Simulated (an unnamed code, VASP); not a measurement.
# One calculation of CeO2, two programs

Contents of POSCAR:

```
CeO2
1.0
    0.0000000000      2.7300000000      2.7300000000
    2.7300000000      0.0000000000      2.7300000000
    2.7300000000      2.7300000000      0.0000000000
Ce O
1 2
Direct
    0.0063445085      0.0063445085      0.0063445085
    0.2500000000      0.2500000000      0.2500000000
    0.7500000000      0.7500000000      0.7500000000
```

File INCAR.step1:

```
SYSTEM = CeO2
PREC = Accurate
ENCUT = 520
EDIFF = 1E-5
ISMEAR = -1
SIGMA = 0.05
LREAL = .FALSE.
LASPH = .TRUE.
NELM = 100
ALGO = Normal
ISIF = 2
LWAVE = .TRUE.
LCHARG = .FALSE.
NBANDS = 19
GGA = PE
```

INCAR.step2

```
SYSTEM = CeO2
PREC = Accurate
ENCUT = 520
EDIFF = 1E-6
ISMEAR = -1
SIGMA = 0.05
LREAL = .FALSE.
LASPH = .TRUE.
NELM = 100
ALGO = Normal
ISIF = 2
LWAVE = .FALSE.
LCHARG = .FALSE.
GGA = PE
LHFCALC = .TRUE.
HFSCREEN = 0.2079
PRECFOCK = Normal
NBANDS = 19
ISTART = 1
```

Contents of KPOINTS:

```
Automatic mesh
0
G
  4 4 4
  0 0 0
```

Input for the unnamed code:

```yaml
crystal:
  lattice:
    - [0.0, 2.73, 2.73]
    - [2.73, 0.0, 2.73]
    - [2.73, 2.73, 0.0]
  atoms:
    - { symbol: Ce, position: [0.0063445085, 0.0063445085, 0.0063445085] }
    - { symbol: O, position: [0.25, 0.25, 0.25] }
    - { symbol: O, position: [0.75, 0.75, 0.75] }
kpoints:
  mp_grid: { grid: [4, 4, 4] }
hamiltonian:
  xc: hse06
  pseudopotentials:
    kind: all_electron
    relativity: scalar
    datasets: crystal
    dataset_attempts: all
    dirac_shells: { Ce: ["4p", "4d"] }
    nuclear_model: point
scf:
  occupations: { method: fermi_dirac, width: 0.05 }
  convergence: { dr2_threshold: "1e-9 eV" }
  max_iter: 400
  exx: { singularity: regularized }
  lower_state_search: "off"
output:
  forces: true
  stress: true
```

Alike in both runs: task single point; functional HSE06; k mesh 4 × 4 × 4; occupations fermi-dirac, width 0.05 eV; no spin polarisation.

|  | VASP | unnamed code |
| --- | --- | --- |
| version | VASP 6.6.1 | unnamed-code development build |
| potentials or method | VASP PAW PBE potentials, release 64 (Ce, O), cutoff 520 eV | plane waves, all-electron PAW datasets generated for the crystal |

|  | VASP | unnamed code | unnamed code less VASP |
| --- | --- | --- | --- |
| gap on the k mesh at the Fermi level (eV) | 3.44 | 3.59 | +0.151 |
| rms of the force components (eV/Å) | 0.134 | 0.131 | -0.0029 |

Atom by atom the forces differ by 0.003 eV/Å (rms over components). The unnamed code ran all-electron here, and VASP with PAW potentials.

The k mesh is coarse, so the values compare programs but aren't converged. Neither program's run includes spin-orbit coupling.

Command: `mpirun -np 1 vasp_std > vasp.out`.
